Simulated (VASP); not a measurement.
# CdTe (F-43m) in VASP: further runs

The runs below take CdTe through single point, with PBE.

All numbers are computed with VASP 6.6.1; they aren't measurements. Logs are shortened: lines on timing, memory, paths and dates and some standing lists are left out, and cuts for length are marked.

## 1. The cell of the first run

It takes space group F-43m (No. 216, cubic). The conventional cell has a = 6.410 Å, b = 6.410 Å, c = 6.410 Å, α = 90.00°, β = 90.00°, γ = 90.00°. Within 3.7 Å of Cd (site symmetry -43m) lie 4 Te at 2.78 Å. Te (site symmetry -43m) has 4 Cd at 2.78 Å within 3.7 Å.

## 2. Single point, PBE

INCAR

```
SYSTEM = CdTe
ALGO = Normal
EDIFF = 1E-6
ENCUT = 500
GGA = PE
GGA_COMPAT = .False.
ISIF = 2
ISMEAR = 0
LASPH = .True.
LCHARG = .False.
LREAL = .False.
LWAVE = .False.
NBANDS = 16
NELM = 120
PREC = Accurate
SIGMA = 0.01
```

KPOINTS

```
k-points
0
Gamma
  6 6 6
  0 0 0
```

POSCAR

```
CdTe
1.0
    0.0000000000      3.2050000000      3.2050000000
    3.2050000000      0.0000000000      3.2050000000
    3.2050000000      3.2050000000      0.0000000000
Cd Te
1 1
Direct
    0.0000000000      0.0000000000      0.0000000000
    0.7500000000      0.7500000000      0.7500000000
```

Potentials or basis: VASP PAW PBE potentials, release 64 (Cd, Te).

Command:

```console
$ cat potpaw_PBE.64/Cd/POTCAR potpaw_PBE.64/Te/POTCAR > POTCAR
$ mpirun -np 1 vasp_std > vasp.out
```

OUTCAR:

```text
SYSTEM = CdTe
   EDIFF = 1E-6
   ENCUT = 500
   GGA = PE
   ISIF = 2
   ISMEAR = 0
   LASPH = .True.
   LREAL = .False.
   NELM = 120
   PREC = Accurate

 ion  position               nearest neighbor table
   1  0.000  0.000  0.000-   2 2.78   2 2.78   2 2.78   2 2.78
   2  0.750  0.750  0.750-   1 2.78   1 2.78   1 2.78   1 2.78

  LATTYP: Found a face centered cubic cell.
 ALAT       =     6.4100000000

  Lattice vectors:

 A1 = (   0.0000000000,   3.2050000000,   3.2050000000)
 A2 = (   3.2050000000,   0.0000000000,   3.2050000000)
 A3 = (   3.2050000000,   3.2050000000,   0.0000000000)

Analysis of symmetry for initial positions (statically):
=====================================================================
 Subroutine PRICEL returns:
 Original cell was already a primitive cell.

 Routine SETGRP: Setting up the symmetry group for a
 face centered cubic supercell.

 Subroutine GETGRP returns: Found 24 space group operations
 (whereof 24 operations were pure point group operations)
 out of a pool of 48 trial point group operations.

The static configuration has the point symmetry T_d .

Analysis of symmetry for dynamics (positions and initial velocities):
=====================================================================
 Subroutine PRICEL returns:
 Original cell was already a primitive cell.

 Routine SETGRP: Setting up the symmetry group for a
 face centered cubic supercell.

 Subroutine GETGRP returns: Found 24 space group operations
 (whereof 24 operations were pure point group operations)
 out of a pool of 48 trial point group operations.

The dynamic configuration has the point symmetry T_d .

 Subroutine INISYM returns: Found 24 space group operations
 (whereof 24 operations are pure point group operations),
 and found     1 'primitive' translations

----------------------------------------------------------------------------------------

                                     Primitive cell

  volume of cell :      65.8437

  direct lattice vectors                    reciprocal lattice vectors
     0.000000000  3.205000000  3.205000000    -0.156006240  0.156006240  0.156006240
     3.205000000  0.000000000  3.205000000     0.156006240 -0.156006240  0.156006240
     3.205000000  3.205000000  0.000000000     0.156006240  0.156006240 -0.156006240

  length of vectors
     4.532554467  4.532554467  4.532554467     0.270210734  0.270210734  0.270210734

[... 70 lines left out ...]
   NELM   =    120;   NELMIN=  2; NELMDL= -5     # of ELM steps
   EDIFF  = 0.1E-05   stopping-criterion for ELM
   LREAL  =      F    real-space projection
   EDIFFG = 0.1E-04   stopping-criterion for IOM
   NSW    =      0    number of steps for IOM
   IBRION =     -1    ionic relax: 0-MD 1-quasi-New 2-CG
   NFREE  =      0    steps in history (QN), initial steepest desc. (CG)
   ISIF   =      2    stress and relaxation
   ISYM   =      2    0-nonsym 1-usesym 2-fastsym
   POTIM  = 0.5000    time-step for ionic-motion
   TEBEG  =    0.0;   TEEND  =   0.0 temperature during run
   PSTRESS=    0.0 pullay stress
   NELECT =      18.0000    total number of electrons
   NUPDOWN=      -1.0000    fix difference up-down
   EMIN   =  10.00;   EMAX   =-10.00  energy-range for DOS
   EFERMI =   0.00;   METHOD = LEGACY
   ISMEAR =     0;   SIGMA  =   0.01  broadening in eV -4-tet -1-fermi 0-gaus
   EFERMI_NEDOS =   21; number of points for ismear=-14 and -15
   IALGO  =     38    algorithm
   IMIX   =      4    mixing-type and parameters
     AMIX     =   0.40;   BMIX     =  1.00
     AMIX_MAG =   1.60;   BMIX_MAG =  1.00
  volume/ion in A,a.u.               =      32.92       222.17
  Fermi-wavevector in a.u.,A,eV,Ry     =   1.062497  2.007828 15.359610  1.128899
  Thomas-Fermi vector in A             =   2.197950
   LORBIT       =      0    0 simple, 1 ext, 2 COOP (PROOUT), +10 PAW based schemes
   GGA     = PE    functional components
   LHFCALC =     F    Hartree Fock is set to
   AEXX    =    0.0000 exact exchange contribution
   IVDW    =     0    specifies the selected vdW correction
   LEPSILON=     F    determine dielectric tensor
   LRPA    =     F    only Hartree local field effects (RPA)
 non-spin polarized calculation
 Gauss-broadening in eV      SIGMA  =   0.01
  energy-cutoff  :      500.00
  volume of cell :       65.84
 maximum number of plane-waves:      1687
 NGX is ok and might be reduce to    36

 number of electron      17.9999995 magnetization

 Free energy of the ion-electron system (eV)
  ---------------------------------------------------
  ext. energy  EPLUGINS =         0.00000000
  ---------------------------------------------------
  free energy    TOTEN  =        -4.72106103 eV

  energy without entropy =       -4.72106103  energy(sigma->0) =       -4.72106103

 E-fermi :   2.7251     XC(G=0):  -8.7308

 val. band max:        2.6572993607   @ k =   0.0000   0.0000   0.0000
 cond. band min:       3.5293213131   @ k =   0.0000   0.0000   0.0000
 fundamental gap:      0.8720219524
 Fermi energy:         2.7251174670

 k-point     1 :       0.0000    0.0000    0.0000
  band No.  band energies     occupation
      1      -8.7108      2.00000
      2      -5.7523      2.00000
      3      -5.7523      2.00000
      4      -5.7523      2.00000
      5      -5.4667      2.00000
      6      -5.4667      2.00000
[... 281 lines left out ...]
      3      -5.6059      2.00000
      4      -5.5197      2.00000
      5      -5.4532      2.00000
      6      -4.8647      2.00000
[... 8 lines left out ...]
     15      13.8576      0.00000
     16      14.1571      0.00000

------------------------ aborting loop because EDIFF is reached ----------------------------------------

  FORCE on cell =-STRESS in cart. coord.  units (eV):
  Direction    XX          YY          ZZ          XY          YZ          ZX
  --------------------------------------------------------------------------------------
  -------------------------------------------------------------------------------------
  Total        1.8131621      1.8131621      1.8131621      0.0000000      0.0000000      0.0000000
  in kB       44.1197574     44.1197574     44.1197574      0.0000000      0.0000000      0.0000000
  external PRESSURE =      44.1197574 kB  Pullay stress =       0.0000000 kB

 VOLUME and BASIS-vectors are now :
 -----------------------------------------------------------------------------
  energy-cutoff  :      500.00
  volume of cell :       65.84
      direct lattice vectors                 reciprocal lattice vectors
     0.000000000  3.205000000  3.205000000    -0.156006240  0.156006240  0.156006240
     3.205000000  0.000000000  3.205000000     0.156006240 -0.156006240  0.156006240
     3.205000000  3.205000000  0.000000000     0.156006240  0.156006240 -0.156006240

 POSITION                                       TOTAL-FORCE (eV/Angst)
 -----------------------------------------------------------------------------------
      0.00000      0.00000      0.00000         0.000000      0.000000      0.000000
      4.80750      4.80750      4.80750        -0.000000     -0.000000     -0.000000
 -----------------------------------------------------------------------------------
    total drift:                               -0.000000     -0.000000     -0.000000

  FREE ENERGIE OF THE ION-ELECTRON SYSTEM (eV)
  ---------------------------------------------------
  free  energy   TOTEN  =        -4.7210610308 eV

  energy  without entropy=       -4.7210610308  energy(sigma->0) =       -4.72106103
```

OSZICAR:

```text
N       E                     dE             d eps       ncg     rms          rms(c)
DAV:   1     0.993628728328E+02    0.99363E+02   -0.82585E+03   528   0.961E+02
DAV:   2    -0.150480565925E+01   -0.10087E+03   -0.95709E+02   648   0.232E+02
DAV:   3    -0.491843434047E+01   -0.34136E+01   -0.34102E+01   624   0.449E+01
DAV:   4    -0.495025729088E+01   -0.31823E-01   -0.31822E-01   776   0.375E+00
DAV:   5    -0.495043885337E+01   -0.18156E-03   -0.18156E-03   680   0.214E-01    0.602E+00
DAV:   6    -0.473585408681E+01    0.21458E+00   -0.36817E-01   584   0.754E+00    0.485E+00
DAV:   7    -0.471980161361E+01    0.16052E-01   -0.11382E-01   592   0.221E+00    0.180E+00
DAV:   8    -0.472066027775E+01   -0.85866E-03   -0.11611E-02   576   0.124E+00    0.493E-01
DAV:   9    -0.472097104939E+01   -0.31077E-03   -0.98794E-04   624   0.342E-01    0.119E-01
DAV:  10    -0.472102499136E+01   -0.53942E-04   -0.11403E-04   632   0.105E-01    0.571E-02
DAV:  11    -0.472106195770E+01   -0.36966E-04   -0.73008E-05   584   0.602E-02    0.336E-02
DAV:  12    -0.472106103076E+01    0.92694E-06   -0.28965E-06   616   0.160E-02
   1 F= -.47210610E+01 E0= -.47210610E+01  d E =-.830926E-24
```

Run time: 14 s. Hardware: 1 thread of Intel Xeon Platinum 8375C at 2.90GHz (Ice Lake), shared host; peak memory 0.21 GiB.

What came out:

- Free energy: -4.7211 eV
- Pressure: 4.4 GPa
- Band gap on the k mesh: 0.87 eV

Levels at points of the mesh, in eV from the valence-band top:
| k point | band 7 | band 8 | band 9 | band 10 | band 11 | band 12 |
| --- | --- | --- | --- | --- | --- | --- |
| (0.00, 0.00, 0.00) | 0.00 | 0.00 | 0.00 | 0.87 | 4.58 | 4.58 |
| (0.50, 0.00, 0.00) | -4.62 | -0.83 | -0.83 | 1.85 | 5.17 | 5.17 |
| (0.50, 0.50, 0.00) | -4.47 | -1.98 | -1.98 | 2.53 | 2.66 | 9.03 |

Caveat: the cell stands under pressure; spin-orbit coupling is left out, which moves the levels of the heavy elements.

## 3. Single point, PBE, non-collinear spin, zero start, spin-orbit coupling

INCAR

```
ALGO = Normal
EDIFF = 1E-6
ENCUT = 500
GGA = PE
GGA_COMPAT = F
ISIF = 2
ISMEAR = 0
LASPH = T
LCHARG = T
LORBIT = 11
LORBMOM = T
LREAL = F
LSORBIT = T
LVHAR = T
LWAVE = F
MAGMOM = 0 0 0 0 0 0
NBANDS = 30
NELM = 200
PREC = Accurate
SIGMA = 0.01
```

KPOINTS

```
k-points
0
Gamma
  6 6 6
```

POSCAR is that of step 2.

Potentials or basis: VASP PAW PBE potentials, release 64 (Cd, Te).

Command:

```console
$ cat potpaw_PBE.64/Cd/POTCAR potpaw_PBE.64/Te/POTCAR > POTCAR
$ mpirun -np 1 vasp_ncl > vasp.out
```

Wall time 1.8 min (1 thread of Intel Xeon Platinum 8375C at 2.90GHz (Ice Lake), shared host); peak memory 0.4 GiB.

Results (log left out):

```yaml
Free_energy: -4.8466 eV
Pressure: 4.4 GPa
Net_moment: 0.00 μB per cell
Valence_electrons_inside_the_program's_atomic_spheres: Cd 10.35; Te 3.45
```

Moments on the atoms (μB; x, y, z):
```
Cd  0.00 0.00 0.00
Te  0.00 0.00 0.00
```

Caveat: the cell stands under pressure.
